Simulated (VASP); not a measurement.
# Rb2PbS2 (P6/mmm) in VASP: notebook

Runs on Rb2PbS2. Level: PBE. Tasks: relaxation of cell and atoms, single point.

Everything below comes from runs of VASP 6.6.1. Logs are shortened: lines on timing, memory, paths and dates and some standing lists are left out, and cuts for length are marked.

### 1 The cell of the first run

It takes space group P6/mmm (No. 191, hexagonal). Conventional cell: a = 5.174 Å, b = 5.174 Å, c = 8.487 Å, α = 90.00°, β = 90.00°, γ = 120.00°. Within 3.5 Å of Rb (site symmetry 6mm) lie 1 Pb at 2.64 Å and 1 Rb at 3.21 Å. Within 3.5 Å of Pb (site symmetry 6/mmm) lie 2 Rb at 2.64 Å and 6 S at 2.99 Å. Within 4.0 Å of S (site symmetry -6m2) lie 3 S at 2.99 Å and 3 Pb at 2.99 Å and 6 Rb at 3.98 Å.

The cell was generated, and may not be a known phase.

### 2 Relaxation of cell and atoms, PBE

Contents of INCAR:

```
ALGO = Normal ; EDIFF = 1E-7
EDIFFG = -0.08 ; ENCUT = 500
GGA = PE ; GGA_COMPAT = False
IBRION = 2 ; ISIF = 3
ISMEAR = 0 ; LASPH = True
LCHARG = False ; LREAL = False
LWAVE = False ; NELM = 120
NELMIN = 4 ; NSW = 36
PREC = Accurate ; SIGMA = 0.15
```

Contents of KPOINTS:

```
k-points
0
Gamma
  3 3 2
```

Contents of POSCAR:

```
Rb2PbS2
1.0
    5.1743805600      0.0000000000      0.0000000000
   -2.5871902800      4.4811450100      0.0000000000
    0.0000000000      0.0000000000      8.4874137100
Rb Pb S
2 1 2
Direct
    0.0000000000      0.0000000000      0.3106731600
    0.0000000000      0.0000000000      0.6893268400
    0.0000000000      0.0000000000      0.0000000000
    0.3333333300      0.6666666700      0.0000000000
    0.6666666700      0.3333333300      0.0000000000
```

Potentials or basis: VASP PAW PBE potentials, release 64 (Rb_sv, Pb_d, S).

On the command line:

```bash
$ cat potpaw_PBE.64/Rb_sv/POTCAR potpaw_PBE.64/Pb_d/POTCAR potpaw_PBE.64/S/POTCAR > POTCAR
$ mpirun -np 1 vasp_std > vasp.out
```

OUTCAR:

```text
EDIFF = 1E-7
   EDIFFG = -0.08
   ENCUT = 500
   GGA = PE
   IBRION = 2
   ISIF = 3
   ISMEAR = 0
   LASPH = True
   LREAL = False
   NELM = 120
   NELMIN = 4
   NSW = 36
   PREC = Accurate

 ion  position               nearest neighbor table
   1  0.000  0.000  0.311-   3 2.64   2 3.21   4 3.98   5 3.98   4 3.98   5 3.98   5 3.98   4 3.98
                             2 5.27
   2  0.000  0.000  0.689-   3 2.64   1 3.21   4 3.98   5 3.98   4 3.98   5 3.98   5 3.98   4 3.98
                             1 5.27
   3  0.000  0.000  0.000-   1 2.64   2 2.64   4 2.99   5 2.99   4 2.99   5 2.99   5 2.99   4 2.99

   4  0.333  0.667  0.000-   3 2.99   3 2.99   3 2.99   1 3.98   2 3.98   2 3.98   1 3.98   2 3.98
                             1 3.98
   5  0.667  0.333  0.000-   3 2.99   3 2.99   3 2.99   1 3.98   2 3.98   2 3.98   1 3.98   2 3.98
                             1 3.98

  LATTYP: Found a hexagonal cell.
 ALAT       =     5.1743805600
 C/A-ratio  =     1.6402762827

  Lattice vectors:

 A1 = (   5.1743805600,   0.0000000000,   0.0000000000)
 A2 = (  -2.5871902800,   4.4811450100,   0.0000000000)
 A3 = (   0.0000000000,   0.0000000000,   8.4874137100)

Analysis of symmetry for initial positions (statically):
=====================================================================
 Subroutine PRICEL returns:
 Original cell was already a primitive cell.

 Routine SETGRP: Setting up the symmetry group for a
 hexagonal supercell.

 Subroutine GETGRP returns: Found 24 space group operations
 (whereof 24 operations were pure point group operations)
 out of a pool of 24 trial point group operations.

The static configuration has the point symmetry D_6h.

Analysis of symmetry for dynamics (positions and initial velocities):
=====================================================================
 Subroutine PRICEL returns:
 Original cell was already a primitive cell.

 Routine SETGRP: Setting up the symmetry group for a
 hexagonal supercell.

 Subroutine GETGRP returns: Found 24 space group operations
 (whereof 24 operations were pure point group operations)
 out of a pool of 24 trial point group operations.

The dynamic configuration has the point symmetry D_6h.

 Subroutine INISYM returns: Found 24 space group operations
 (whereof 24 operations are pure point group operations),
 and found     1 'primitive' translations

----------------------------------------------------------------------------------------

                                     Primitive cell

  volume of cell :     196.7989

  direct lattice vectors                    reciprocal lattice vectors
     5.174380560  0.000000000  0.000000000     0.193259848  0.111578625  0.000000000
    -2.587190280  4.481145010  0.000000000     0.000000000  0.223157251  0.000000000
     0.000000000  0.000000000  8.487413710     0.000000000  0.000000000  0.117821522

  length of vectors
     5.174380560  5.174380557  8.487413710     0.223157250  0.223157251  0.117821522

  position of ions in fractional coordinates (direct lattice)
     0.000000000  0.000000000  0.310673160
     0.000000000  0.000000000  0.689326840
     0.000000000  0.000000000  0.000000000
     0.333333330  0.666666670  0.000000000
     0.666666670  0.333333330  0.000000000

  ion indices of the primitive-cell ions
   primitive index   ion index
                 1           1
                 2           2
                 3           3
                 4           4
                 5           5

----------------------------------------------------------------------------------------

 KPOINTS: k-points

Automatic generation of k-mesh.
 Grid dimensions read from file:
 generate k-points for:    3    3    2

 Generating k-lattice:

  Cartesian coordinates                     Fractional coordinates (reciprocal lattice)
     0.064419949  0.037192875  0.000000000     0.333333333  0.000000000  0.000000000
     0.000000000  0.074385750  0.000000000     0.000000000  0.333333333  0.000000000
     0.000000000  0.000000000  0.058910761     0.000000000  0.000000000  0.500000000

  Length of vectors
     0.074385750  0.074385750  0.058910761

  Shift w.r.t. Gamma in fractional coordinates (k-lattice)
     0.000000000  0.000000000  0.000000000

 Subroutine IBZKPT returns following result:
 ===========================================

 Found      6 irreducible k-points:

 Following reciprocal coordinates:
            Coordinates               Weight
  0.000000  0.000000  0.000000      1.000000
  0.333333  0.000000  0.000000      6.000000
  0.333333  0.333333  0.000000      2.000000
  0.000000  0.000000  0.500000      1.000000
  0.333333  0.000000  0.500000      6.000000
  0.333333  0.333333  0.500000      2.000000
   k-points           NKPTS =      6   k-points in BZ     NKDIM =      6   number of bands    NBANDS=     26
   number of dos      NEDOS =    301   number of ions     NIONS =      5
   total plane-waves  NPLWV = 102400
   dimension x,y,z NGX =    40 NGY =   40 NGZ =   64
   dimension x,y,z NGXF=    80 NGYF=   80 NGZF=  128
   ions per type =               2   1   2
   NGX,Y,Z   is equivalent  to a cutoff of  12.85, 12.85, 12.54 a.u.
   NGXF,Y,Z  is equivalent  to a cutoff of  25.70, 25.70, 25.07 a.u.
 SYSTEM =  unknown system
   PREC   = accura    normal or accurate (medium, high low for compatibility)
   ISTART =      0    job   : 0-new  1-cont  2-samecut
   ICHARG =      2    charge: 1-file 2-atom 10-const
   ISPIN  =      1    spin polarized calculation?
   LNONCOLLINEAR =      F non collinear calculations
   LSORBIT =      F    spin-orbit coupling
   LASPH  =      T    aspherical Exc in radial PAW
   ENCUT  =  500.0 eV  36.75 Ry    6.06 a.u.   9.43  9.43 15.47*2*pi/ulx,y,z
   NELM   =    120;   NELMIN=  4; NELMDL= -5     # of ELM steps
   EDIFF  = 0.1E-06   stopping-criterion for ELM
   LREAL  =      F    real-space projection
   EDIFFG = -.8E-01   stopping-criterion for IOM
   NSW    =     36    number of steps for IOM
   IBRION =      2    ionic relax: 0-MD 1-quasi-New 2-CG
   NFREE  =      1    steps in history (QN), initial steepest desc. (CG)
   ISIF   =      3    stress and relaxation
   ISYM   =      2    0-nonsym 1-usesym 2-fastsym
   POTIM  = 0.5000    time-step for ionic-motion
   TEBEG  =    0.0;   TEEND  =   0.0 temperature during run
   PSTRESS=    0.0 pullay stress
   NELECT =      44.0000    total number of electrons
   NUPDOWN=      -1.0000    fix difference up-down
   EMIN   =  10.00;   EMAX   =-10.00  energy-range for DOS
   EFERMI =   0.00;   METHOD = LEGACY
   ISMEAR =     0;   SIGMA  =   0.15  broadening in eV -4-tet -1-fermi 0-gaus
   EFERMI_NEDOS =   21; number of points for ismear=-14 and -15
   IALGO  =     38    algorithm
   IMIX   =      4    mixing-type and parameters
     AMIX     =   0.40;   BMIX     =  1.00
     AMIX_MAG =   1.60;   BMIX_MAG =  1.00
  volume/ion in A,a.u.               =      39.36       265.61
  Fermi-wavevector in a.u.,A,eV,Ry     =   0.993615  1.877660 13.432635  0.987271
  Thomas-Fermi vector in A             =   2.125509
   LORBIT       =      0    0 simple, 1 ext, 2 COOP (PROOUT), +10 PAW based schemes
   GGA     = PE    functional components
   LHFCALC =     F    Hartree Fock is set to
   AEXX    =    0.0000 exact exchange contribution
   IVDW    =     0    specifies the selected vdW correction
   LEPSILON=     F    determine dielectric tensor
   LRPA    =     F    only Hartree local field effects (RPA)
 conjugate gradient relaxation of ions
 non-spin polarized calculation
 Gauss-broadening in eV      SIGMA  =   0.15
  energy-cutoff  :      500.00
  volume of cell :      196.80
 maximum number of plane-waves:      5000
 NGX is ok and might be reduce to    40

--------------------------------------- Ionic step        1  -------------------------------------------

 number of electron      44.0000001 magnetization

 Free energy of the ion-electron system (eV)
  ---------------------------------------------------
  ext. energy  EPLUGINS =         0.00000000
  ---------------------------------------------------
  free energy    TOTEN  =       -10.67488959 eV

  energy without entropy =      -10.56774684  energy(sigma->0) =      -10.62131821

------------------------ aborting loop because EDIFF is reached ----------------------------------------

  FORCE on cell =-STRESS in cart. coord.  units (eV):
  Direction    XX          YY          ZZ          XY          YZ          ZX
  --------------------------------------------------------------------------------------
  -------------------------------------------------------------------------------------
  Total       -0.8150758     -0.8150758     22.3893109      0.0000000     -0.0000000      0.0000000
  in kB       -6.6356864     -6.6356863    182.2756150      0.0000000     -0.0000000      0.0000000
  external PRESSURE =      56.3347474 kB  Pullay stress =       0.0000000 kB
[... 98 lines left out ...]
  FREE ENERGIE OF THE ION-ELECTRON SYSTEM (eV)
  ---------------------------------------------------
  free  energy   TOTEN  =       -13.0055729185 eV

  energy  without entropy=      -12.9373805178  energy(sigma->0) =      -12.97147672

[... ionic steps 4 to 8 ...]

--------------------------------------- Ionic step        9  -------------------------------------------

 number of electron      44.0000000 magnetization

------------------------ aborting loop because EDIFF is reached ----------------------------------------

  FORCE on cell =-STRESS in cart. coord.  units (eV):
  Direction    XX          YY          ZZ          XY          YZ          ZX
  --------------------------------------------------------------------------------------
  -------------------------------------------------------------------------------------
  Total       -0.3403500     -0.3403500     -0.4575169      0.0000000      0.0000000      0.0000000
  in kB       -2.1572931     -2.1572931     -2.8999501      0.0000000      0.0000000      0.0000000
  external PRESSURE =      -2.4048454 kB  Pullay stress =       0.0000000 kB
[... 63 lines left out ...]
  energy  without entropy=      -13.0995118674  energy(sigma->0) =      -13.12644889

--------------------------------------- Ionic step       11  -------------------------------------------

 number of electron      44.0000007 magnetization

 Free energy of the ion-electron system (eV)
  ---------------------------------------------------
  ext. energy  EPLUGINS =         0.00000000
  ---------------------------------------------------
  free energy    TOTEN  =       -13.15502663 eV

  energy without entropy =      -13.10320669  energy(sigma->0) =      -13.12911666

 E-fermi :   1.4159     XC(G=0):  -6.6656

 val. band max:        1.3421616724   @ k =   0.3333   0.0000   0.0000
 cond. band min:       1.5983940629   @ k =   0.3333   0.0000   0.5000
 fundamental gap:      0.2562323905
 Fermi energy:         1.4159419431

 k-point     1 :       0.0000    0.0000    0.0000
  band No.  band energies     occupation
      1     -27.2899      2.00000
      2     -27.2845      2.00000
      3     -15.6372      2.00000
      4     -15.4831      2.00000
      5     -15.4831      2.00000
      6     -15.4126      2.00000
[... 195 lines left out ...]
  FREE ENERGIE OF THE ION-ELECTRON SYSTEM (eV)
  ---------------------------------------------------
  free  energy   TOTEN  =       -13.1550266336 eV

  energy  without entropy=      -13.1032066892  energy(sigma->0) =      -13.12911666

 reached required accuracy - stopping structural energy minimisation
```

Wall time 6.4 min (1 thread of Intel Xeon 8481C, shared host); peak memory 0.33 GiB.

What came out:

* Free energy: -13.1550 eV
* Relaxed volume: 49.11 Å³/atom
* Relaxed cell: a = 5.015 Å, b = 5.015 Å, c = 11.272 Å, α = 90.00°, β = 90.00°, γ = 120.00°
* Space group after relaxing (to 0.1 Å): P6/mmm (No. 191)
* Energy gained by relaxing: 496.0 meV/atom
* Ionic steps: 11
* Pressure after relaxing: 0.1 GPa
* Largest force after relaxing: 0.029 eV/Å
* Band gap on the k mesh: zero (bands 22 and 23 overlap by 0.63 eV)

Forces in eV/Å, atoms in the order of the input:
```
Rb   0.000  0.000  0.029
Rb   0.000  0.000 -0.029
Pb   0.000  0.000  0.000
S    0.000  0.000  0.000
S    0.000  0.000  0.000
```

Stress tensor (GPa, compression positive):
```
0.21 0.00 0.00
0.00 0.21 0.00
0.00 0.00 0.01
```

The path:
| step | energy change (eV) | largest force (eV/Å) | pressure (GPa) | volume (Å³) |
| --- | --- | --- | --- | --- |
| 1 | 0.0000 | 2.7031 | 5.63 | 196.80 |
| 2 | -2.2904 | 0.2707 | -0.13 | 235.56 |
| 3 | -2.3307 | 0.3427 | -0.33 | 239.86 |
| 4 | -2.3571 | 0.4219 | -0.63 | 248.40 |
| 5 | -2.4107 | 0.3543 | -0.07 | 241.53 |
| 6 | -2.4165 | 0.3271 | 0.22 | 238.62 |
| 7 | -2.4314 | 0.2859 | 0.16 | 240.01 |
| 8 | -2.4628 | 0.1754 | -0.01 | 244.22 |
| 9 | -2.4767 | 0.0020 | -0.24 | 252.77 |
| 10 | -2.4785 | 0.0382 | -0.19 | 250.73 |
| 11 | -2.4801 | 0.0286 | 0.14 | 245.55 |

Final structure:
```
CELL_PARAMETERS angstrom
5.01547 0.00000 0.00000
-2.50774 4.34353 0.00000
0.00000 0.00000 11.27165
ATOMIC_POSITIONS crystal
Rb 0.00000 0.00000 0.30859
Rb 0.00000 0.00000 0.69141
Pb 0.00000 0.00000 0.00000
S 0.33333 0.66667 0.00000
S 0.66667 0.33333 0.00000
```

Levels at points of the mesh, in eV from the Fermi level:
```csv
k point,band 20,band 21,band 22,band 23,band 24,band 25
"(0.00, 0.00, 0.00)",-2.66,-2.66,-1.03,-0.71,0.70,1.60
"(0.00, 0.00, 0.50)",-2.66,-2.66,-0.87,-0.71,0.28,1.51
```

Caveat: the k points lie up to 0.48 Å⁻¹ apart in the final cell, too coarse for converged energies and pressures of a metal; the volume moved by over 15 % at a fixed basis, so the end points are rough; spin-orbit coupling is left out, which moves the levels of the heavy elements.

### 3 Single point, PBE

This run uses another cell than the first one, of 34.98 Å³/atom.

Contents of INCAR:

```
  PREC = Accurate
  ENCUT = 500
  EDIFF = 1E-6
  ISMEAR = 0
  SIGMA = 0.15
  LREAL = False
  LASPH = True
  NELM = 120
  ALGO = Normal
  ISIF = 2
  LWAVE = False
  LCHARG = False
  GGA = PE
  NBANDS = 30
  GGA_COMPAT = False
```

Contents of KPOINTS:

```
Automatic mesh
0
Gamma
  2 2 3
```

Contents of POSCAR:

```
Rb2PbS2
1.0
    5.7202545843      0.0000000000      0.0000000000
   -2.8601272922      4.9538857862      0.0000000000
    0.0000000000      0.0000000000      6.1713305982
Rb Pb S
2 1 2
Direct
    0.3333333333      0.6666666667      0.0000000000
    0.6666666667      0.3333333333      0.0000000000
    0.0000000000      0.0000000000      0.5000000000
    0.3333333333      0.6666666667      0.5000000000
    0.6666666667      0.3333333333      0.5000000000
```

Potentials or basis: VASP PAW PBE potentials, release 64 (Rb_sv, Pb_d, S).

On the command line:

```bash
$ cat potpaw_PBE.64/Rb_sv/POTCAR potpaw_PBE.64/Pb_d/POTCAR potpaw_PBE.64/S/POTCAR > POTCAR
$ mpirun -np 1 vasp_std > vasp.out
```

Wall time 40 s (1 thread of Intel Xeon 8481C, shared host); peak memory 0.28 GiB.

The run converged. Its results:

```
Free energy            : -14.1162 eV
Pressure               : -0.2 GPa
Band gap on the k mesh : zero (bands 22 and 23 overlap by 0.07 eV)
```

Stress tensor (GPa, compression positive):
```
-0.14  0.00  0.00
 0.00 -0.14  0.00
 0.00  0.00 -0.29
```

Levels at points of the mesh, in eV from the Fermi level:
```csv
k point,band 20,band 21,band 22,band 23,band 24,band 25
"(0.00, 0.00, 0.00)",-1.60,-1.60,-0.51,0.65,1.39,3.21
"(0.50, 0.00, 0.00)",-1.09,-1.01,0.09,0.49,2.01,2.02
```

Caveat: the k points lie up to 0.63 Å⁻¹ apart; spin-orbit coupling is left out, which moves the levels of the heavy elements.

The gap in the log of VASP goes by the Fermi energy; the results here count the filled bands.